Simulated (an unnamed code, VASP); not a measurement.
## Two plane-wave programs on InSe

```
In Se
1.0
     4.00803    0.00000    0.00000
    -2.00402    3.47106    0.00000
     0.00000    0.00000   16.88487
In Se
4 4
Direct
  0.00000 0.00000 0.58222
  0.00000 0.00000 0.41778
  0.33333 0.66667 0.91779
  0.33333 0.66667 0.08221
  0.66667 0.33333 0.84211
  0.66667 0.33333 0.15789
  0.33333 0.66667 0.65789
  0.33333 0.66667 0.34211
```

Alike in both runs: functional PBEsol; k mesh 9 × 9 × 2; occupations gaussian, width 0.02 eV; no spin polarisation.

The unnamed code relaxed the structure, and its values are those at the end. VASP's run is a single point on that final structure, the one shown.

|  | VASP | unnamed code |
| --- | --- | --- |
| version | VASP 6.6.1 | unnamed code |
| potentials or method | VASP PAW PBE potentials, release 64 (In_d, Se) | scalar-relativistic, plane waves, PAW |
| plane-wave cutoff (eV) | 500 | 420 |
| valence electrons in the cell | 76 | 116 |

```csv
,VASP,unnamed code,unnamed code less VASP
gap on the k mesh at the Fermi level (eV),0.37,0.38,+0.012
least direct gap on the mesh (eV),0.37,0.38,+0.012
pressure (GPa),0.1,0.0,-0.06
rms of the force components (eV/Å),0.011,0.000,-0.0109
```

VASP's potentials were made for PBE, not for PBEsol. VASP's potentials hold 76 valence electrons a cell and the unnamed code's 116, so a difference there can come from the potentials and not from the codes.

How long it took:

|  | unnamed code | VASP |
| --- | --- | --- |
| wall time | 143 s | not given |
| run on | 4 threads | 1 core |
| processor | Intel Xeon Platinum 8375C (Ice Lake) | virtual AMD Turin |
| launch command | `dft run input.yaml --threads 4 --pin off --max-ram 10240MiB --backend cpu --events-out ev --progress --plain --runs-dir out` | `mpirun -np 1 vasp_std > vasp.out` |

Each run was timed once on a shared host, so it is rough. The unnamed code's time covers its whole relaxation, of 11 steps. The unnamed code was a development build.
